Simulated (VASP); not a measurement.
# Ga3Se (Pmm2) in VASP: a series of runs

The runs below take Ga3Se through single point, with PBE.

Program: VASP 6.6.1. These are calculated values, not measurements. Logs are shortened: lines on timing, memory, paths and dates and some standing lists are left out, and cuts for length are marked.

## (1) The cell of the first run

The structure is orthorhombic, space group Pmm2 (No. 25). The conventional cell has a = 4.432 Å, b = 4.432 Å, c = 4.432 Å, α = 90.00°, β = 90.00°, γ = 90.00°. Ga (site symmetry mm2) has 8 Ga at 3.13 to 3.14 Å and 4 Se at 3.13 Å within 4.1 Å. Ga (site symmetry mm2) has 8 Ga at 3.13 to 3.14 Å and 4 Se at 3.13 to 3.14 Å within 4.1 Å. Ga (site symmetry mm2) has 8 Ga at 3.13 Å and 4 Se at 3.13 Å within 4.1 Å. Se (site symmetry mm2) has 12 Ga at 3.13 to 3.14 Å within 4.1 Å.

## (2) Single point, PBE

File INCAR:

```
  PREC = Accurate
  ENCUT = 500
  EDIFF = 1E-6
  ISMEAR = 0
  SIGMA = 0.05
  LREAL = False
  LASPH = True
  NELM = 120
  ALGO = Normal
  ISIF = 2
  LWAVE = False
  LCHARG = False
  GGA = PE
  NBANDS = 30
  GGA_COMPAT = False
```

File KPOINTS:

```
regular mesh
0
Gamma
  5 5 5
```

File POSCAR:

```
Ga3Se
1.0
    4.4324650000      0.0000000000      0.0000000000
    0.0000000000      4.4324650000      0.0000000000
    0.0000000000      0.0000000000      4.4324650000
Ga Se
3 1
Direct
    0.0000000000      0.5000000000      0.5000000000
    0.4977439190      0.0000000000      0.5000000000
    0.5000000000      0.5000000000      0.0000000000
    0.0000000000      0.0000000000      0.0000000000
```

Potentials or basis: VASP PAW PBE potentials, release 64 (Ga_d, Se).

Run with:

```bash
$ cat potpaw_PBE.64/Ga_d/POTCAR potpaw_PBE.64/Se/POTCAR > POTCAR
$ mpirun -np 1 vasp_std > vasp.out
```

OUTCAR:

```text
PREC = Accurate
   ENCUT = 500
   EDIFF = 1E-6
   ISMEAR = 0
   LREAL = False
   LASPH = True
   NELM = 120
   ISIF = 2
   GGA = PE

 ion  position               nearest neighbor table
   1  0.000  0.500  0.500-
   2  0.498  0.000  0.500-
   3  0.500  0.500  0.000-
   4  0.000  0.000  0.000-

  LATTYP: Found a simple cubic cell.
 ALAT       =     4.4324650000

  Lattice vectors:

 A1 = (   4.4324650000,   0.0000000000,   0.0000000000)
 A2 = (   0.0000000000,   4.4324650000,   0.0000000000)
 A3 = (   0.0000000000,   0.0000000000,   4.4324650000)

Analysis of symmetry for initial positions (statically):
=====================================================================
 Subroutine PRICEL returns:
 Original cell was already a primitive cell.

 Routine SETGRP: Setting up the symmetry group for a
 simple cubic supercell.

 Subroutine GETGRP returns: Found  4 space group operations
 (whereof  4 operations were pure point group operations)
 out of a pool of 48 trial point group operations.

The static configuration has the point symmetry C_2v.

Analysis of symmetry for dynamics (positions and initial velocities):
=====================================================================
 Subroutine PRICEL returns:
 Original cell was already a primitive cell.

 Routine SETGRP: Setting up the symmetry group for a
 simple cubic supercell.

 Subroutine GETGRP returns: Found  4 space group operations
 (whereof  4 operations were pure point group operations)
 out of a pool of 48 trial point group operations.

The dynamic configuration has the point symmetry C_2v.

 Subroutine INISYM returns: Found  4 space group operations
 (whereof  4 operations are pure point group operations),
 and found     1 'primitive' translations

----------------------------------------------------------------------------------------

                                     Primitive cell

  volume of cell :      87.0835

  direct lattice vectors                    reciprocal lattice vectors
     4.432465000  0.000000000  0.000000000     0.225608098  0.000000000  0.000000000
     0.000000000  4.432465000  0.000000000     0.000000000  0.225608098  0.000000000
     0.000000000  0.000000000  4.432465000     0.000000000  0.000000000  0.225608098

  length of vectors
     4.432465000  4.432465000  4.432465000     0.225608098  0.225608098  0.225608098

  position of ions in fractional coordinates (direct lattice)
     0.000000000  0.500000000  0.500000000
     0.497743919  0.000000000  0.500000000
     0.500000000  0.500000000  0.000000000
     0.000000000  0.000000000  0.000000000

  ion indices of the primitive-cell ions
   primitive index   ion index
                 1           1
                 2           2
                 3           3
                 4           4

----------------------------------------------------------------------------------------

 KPOINTS: regular mesh

Automatic generation of k-mesh.
 Grid dimensions read from file:
 generate k-points for:    5    5    5

 Generating k-lattice:

  Cartesian coordinates                     Fractional coordinates (reciprocal lattice)
     0.045121620  0.000000000  0.000000000     0.200000000  0.000000000  0.000000000
     0.000000000  0.045121620  0.000000000     0.000000000  0.200000000  0.000000000
     0.000000000  0.000000000  0.045121620     0.000000000  0.000000000  0.200000000

  Length of vectors
     0.045121620  0.045121620  0.045121620

  Shift w.r.t. Gamma in fractional coordinates (k-lattice)
     0.000000000  0.000000000  0.000000000

 Subroutine IBZKPT returns following result:
 ===========================================

 Found     27 irreducible k-points:

 Following reciprocal coordinates:
            Coordinates               Weight
  0.000000  0.000000  0.000000      1.000000
  0.200000  0.000000  0.000000      2.000000
  0.000000  0.200000  0.000000      2.000000
  0.000000  0.000000  0.200000      2.000000
  0.400000  0.000000  0.000000      2.000000
  0.000000  0.400000  0.000000      2.000000
[... 16 lines left out ...]
  0.200000  0.200000  0.400000      8.000000
  0.400000  0.400000  0.200000      8.000000
 [... further k-points ...]
   k-points           NKPTS =     27   k-points in BZ     NKDIM =     27   number of bands    NBANDS=     30
   number of dos      NEDOS =    301   number of ions     NIONS =      4
   total plane-waves  NPLWV =  32768
   dimension x,y,z NGX =    32 NGY =   32 NGZ =   32
   dimension x,y,z NGXF=    64 NGYF=   64 NGZF=   64
   ions per type =               3   1
   NGX,Y,Z   is equivalent  to a cutoff of  12.00, 12.00, 12.00 a.u.
   NGXF,Y,Z  is equivalent  to a cutoff of  24.00, 24.00, 24.00 a.u.
 SYSTEM =  unknown system
   PREC   = accura    normal or accurate (medium, high low for compatibility)
   ISTART =      0    job   : 0-new  1-cont  2-samecut
   ICHARG =      2    charge: 1-file 2-atom 10-const
   ISPIN  =      1    spin polarized calculation?
   LNONCOLLINEAR =      F non collinear calculations
   LSORBIT =      F    spin-orbit coupling
   LASPH  =      T    aspherical Exc in radial PAW
   ENCUT  =  500.0 eV  36.75 Ry    6.06 a.u.   8.08  8.08  8.08*2*pi/ulx,y,z
   NELM   =    120;   NELMIN=  2; NELMDL= -5     # of ELM steps
   EDIFF  = 0.1E-05   stopping-criterion for ELM
   LREAL  =      F    real-space projection
   EDIFFG = 0.1E-04   stopping-criterion for IOM
   NSW    =      0    number of steps for IOM
   IBRION =     -1    ionic relax: 0-MD 1-quasi-New 2-CG
   NFREE  =      0    steps in history (QN), initial steepest desc. (CG)
   ISIF   =      2    stress and relaxation
   ISYM   =      2    0-nonsym 1-usesym 2-fastsym
   POTIM  = 0.5000    time-step for ionic-motion
   TEBEG  =    0.0;   TEEND  =   0.0 temperature during run
   PSTRESS=    0.0 pullay stress
   NELECT =      45.0000    total number of electrons
   NUPDOWN=      -1.0000    fix difference up-down
   EMIN   =  10.00;   EMAX   =-10.00  energy-range for DOS
   EFERMI =   0.00;   METHOD = LEGACY
   ISMEAR =     0;   SIGMA  =   0.05  broadening in eV -4-tet -1-fermi 0-gaus
   EFERMI_NEDOS =   21; number of points for ismear=-14 and -15
   IALGO  =     38    algorithm
   IMIX   =      4    mixing-type and parameters
     AMIX     =   0.40;   BMIX     =  1.00
     AMIX_MAG =   1.60;   BMIX_MAG =  1.00
  volume/ion in A,a.u.               =      21.77       146.92
  Fermi-wavevector in a.u.,A,eV,Ry     =   1.313713  2.482557 23.481488  1.725841
  Thomas-Fermi vector in A             =   2.444016
   LORBIT       =      0    0 simple, 1 ext, 2 COOP (PROOUT), +10 PAW based schemes
   GGA     = PE    functional components
   LHFCALC =     F    Hartree Fock is set to
   AEXX    =    0.0000 exact exchange contribution
   IVDW    =     0    specifies the selected vdW correction
   LEPSILON=     F    determine dielectric tensor
   LRPA    =     F    only Hartree local field effects (RPA)
 non-spin polarized calculation
 Gauss-broadening in eV      SIGMA  =   0.05
  energy-cutoff  :      500.00
  volume of cell :       87.08
 maximum number of plane-waves:      2233
   NGX = 17   NGY = 17   NGZ = 17

 number of electron      44.9999960 magnetization

 Free energy of the ion-electron system (eV)
  ---------------------------------------------------
  ext. energy  EPLUGINS =         0.00000000
  ---------------------------------------------------
  free energy    TOTEN  =       -12.33677780 eV

  energy without entropy =      -12.32777772  energy(sigma->0) =      -12.33227776

 E-fermi :   4.6530     XC(G=0): -10.2649

 val. band max:        4.6155113572   @ k =   0.4000   0.0000   0.0000
 cond. band min:       4.6670967026   @ k =   0.0000   0.2000   0.2000
 fundamental gap:      0.0515853454
 Fermi energy:         4.6530146637

 k-point     1 :       0.0000    0.0000    0.0000
  band No.  band energies     occupation
      1     -10.3935      2.00000
      2     -10.3760      2.00000
      3     -10.3758      2.00000
      4     -10.3757      2.00000
      5     -10.3318      2.00000
      6     -10.3313      2.00000
[... 22 lines left out ...]
     29      10.6552      0.00000
     30      11.7225      0.00000

 k-point     2 :       0.2000    0.0000    0.0000
  band No.  band energies     occupation
      1     -10.3712      2.00000
      2     -10.3699      2.00000
      3     -10.3569      2.00000
      4     -10.3568      2.00000
      5     -10.3285      2.00000
      6     -10.3181      2.00000
[... 22 lines left out ...]
     29      11.6270      0.00000
     30      12.0685      0.00000

 k-point     3 :       0.0000    0.2000    0.0000
  band No.  band energies     occupation
      1     -10.3713      2.00000
      2     -10.3699      2.00000
      3     -10.3569      2.00000
      4     -10.3567      2.00000
      5     -10.3286      2.00000
      6     -10.3180      2.00000
[... 22 lines left out ...]
     29      11.6272      0.00000
     30      12.0718      0.00000

 k-point     4 :       0.0000    0.0000    0.2000
  band No.  band energies     occupation
      1     -10.3715      2.00000
      2     -10.3699      2.00000
      3     -10.3568      2.00000
      4     -10.3567      2.00000
      5     -10.3289      2.00000
      6     -10.3177      2.00000
[... 22 lines left out ...]
     29      11.6274      0.00000
     30      12.0849      0.00000

 k-point     5 :       0.4000    0.0000    0.0000
  band No.  band energies     occupation
      1     -10.3631      2.00000
      2     -10.3300      2.00000
      3     -10.3101      2.00000
      4     -10.3100      2.00000
      5     -10.3098      2.00000
      6     -10.2882      2.00000
[... 22 lines left out ...]
     29      10.2267      0.00000
     30      11.1411      0.00000
[... 526 lines left out ...]
     29       9.8511      0.00000
     30      11.6846      0.00000

 k-point    22 :       0.2000    0.4000    0.2000
  band No.  band energies     occupation
      1     -10.3541      2.00000
      2     -10.3353      2.00000
      3     -10.3199      2.00000
      4     -10.3179      2.00000
      5     -10.2859      2.00000
      6     -10.2765      2.00000
[... 22 lines left out ...]
     29       9.8514      0.00000
     30      11.6770      0.00000

 k-point    23 :       0.2000    0.2000    0.4000
  band No.  band energies     occupation
      1     -10.3542      2.00000
      2     -10.3356      2.00000
      3     -10.3199      2.00000
      4     -10.3177      2.00000
      5     -10.2859      2.00000
      6     -10.2767      2.00000
[... 22 lines left out ...]
     29       9.8512      0.00000
     30      11.6771      0.00000

 k-point    24 :       0.4000    0.4000    0.2000
  band No.  band energies     occupation
      1     -10.3796      2.00000
      2     -10.3244      2.00000
      3     -10.3185      2.00000
      4     -10.3168      2.00000
      5     -10.3010      2.00000
      6     -10.2743      2.00000
[... 22 lines left out ...]
     29      10.7303      0.00000
     30      11.2792      0.00000

 [... further k-points ...]
[... 5 lines left out ...]
  --------------------------------------------------------------------------------------
  -------------------------------------------------------------------------------------
  Total       -0.1932840     -0.1930976     -0.1934915      0.0000000      0.0000000      0.0000000
  in kB       -3.5560728     -3.5526435     -3.5598888      0.0000000      0.0000000      0.0000000
  external PRESSURE =      -3.5562017 kB  Pullay stress =       0.0000000 kB

 VOLUME and BASIS-vectors are now :
 -----------------------------------------------------------------------------
  energy-cutoff  :      500.00
  volume of cell :       87.08
      direct lattice vectors                 reciprocal lattice vectors
     4.432465000  0.000000000  0.000000000     0.225608098  0.000000000  0.000000000
     0.000000000  4.432465000  0.000000000     0.000000000  0.225608098  0.000000000
     0.000000000  0.000000000  4.432465000     0.000000000  0.000000000  0.225608098

 POSITION                                       TOTAL-FORCE (eV/Angst)
 -----------------------------------------------------------------------------------
      0.00000      2.21623      2.21623        -0.010908      0.000000      0.000000
      2.20623      0.00000      2.21623         0.009290      0.000000      0.000000
      2.21623      2.21623      0.00000         0.005288      0.000000      0.000000
      0.00000      0.00000      0.00000        -0.003670      0.000000      0.000000
 -----------------------------------------------------------------------------------
    total drift:                               -0.000523     -0.000000     -0.000015

  FREE ENERGIE OF THE ION-ELECTRON SYSTEM (eV)
  ---------------------------------------------------
  free  energy   TOTEN  =       -12.3367778005 eV

  energy  without entropy=      -12.3277777177  energy(sigma->0) =      -12.33227776
```

Run time: 42 s. Hardware: 1 thread of Intel Xeon Platinum 8375C at 2.90GHz (Ice Lake), shared host; peak memory 0.21 GiB.

Results:

```yaml
Free_energy: -12.3368 eV
Pressure: -0.4 GPa
Largest_force: 0.011 eV/Å
Band_gap_on_the_k_mesh: zero (an odd number of electrons rules out a gap without spin polarisation)
```

Forces in eV/Å, atoms in the order of the input:
```
Ga  -0.011  0.000  0.000
Ga   0.009  0.000  0.000
Ga   0.005  0.000  0.000
Se  -0.004  0.000  0.000
```

## (3) Single point, PBE

File INCAR:

```
  ALGO = Normal
  EDIFF = 1E-6
  ENCUT = 500
  GGA = PE
  GGA_COMPAT = False
  ISIF = 2
  ISMEAR = 0
  LASPH = True
  LCHARG = False
  LREAL = False
  LWAVE = False
  NBANDS = 30
  NELM = 120
  PREC = Accurate
  SIGMA = 0.05
```

File KPOINTS:

```
k-points
0
Gamma
  5 5 5
```

Edit POSCAR of step 2 so:

```diff
@@ -9,3 +9,3 @@
     0.0000000000      0.5000000000      0.5000000000
-    0.4977439190      0.0000000000      0.5000000000
+    0.5022560810      0.0000000000      0.5000000000
     0.5000000000      0.5000000000      0.0000000000
```

Potentials or basis: VASP PAW PBE potentials, release 64 (Ga_d, Se).

Run with:

```bash
$ cat potpaw_PBE.64/Ga_d/POTCAR potpaw_PBE.64/Se/POTCAR > POTCAR
$ mpirun -np 1 vasp_std > vasp.out
```

It took 30 s on 1 thread of Intel Xeon 8481C, shared host; peak memory 0.21 GiB.

It converged, with:

- Free energy: -12.3368 eV
- Pressure: -0.4 GPa
- Largest force: 0.011 eV/Å
- Band gap on the k mesh: zero (an odd number of electrons rules out a gap without spin polarisation)

Forces in eV/Å, atoms in the order of the input:
```
Ga   0.011  0.000  0.000
Ga  -0.009  0.000  0.000
Ga  -0.005  0.000  0.000
Se   0.004  0.000  0.000
```

Levels at points of the mesh, in eV from the Fermi level:
| k point | band 18 | band 19 | band 20 | band 21 | band 22 | band 23 | band 24 | band 25 | band 26 | band 27 |
| --- | --- | --- | --- | --- | --- | --- | --- | --- | --- | --- |
| (0.00, 0.00, 0.00) | -3.75 | -3.75 | -3.75 | -2.86 | -2.86 | 1.59 | 1.59 | 1.59 | 4.39 | 4.39 |

The gap in the log of VASP goes by the Fermi energy; the results here count the filled bands.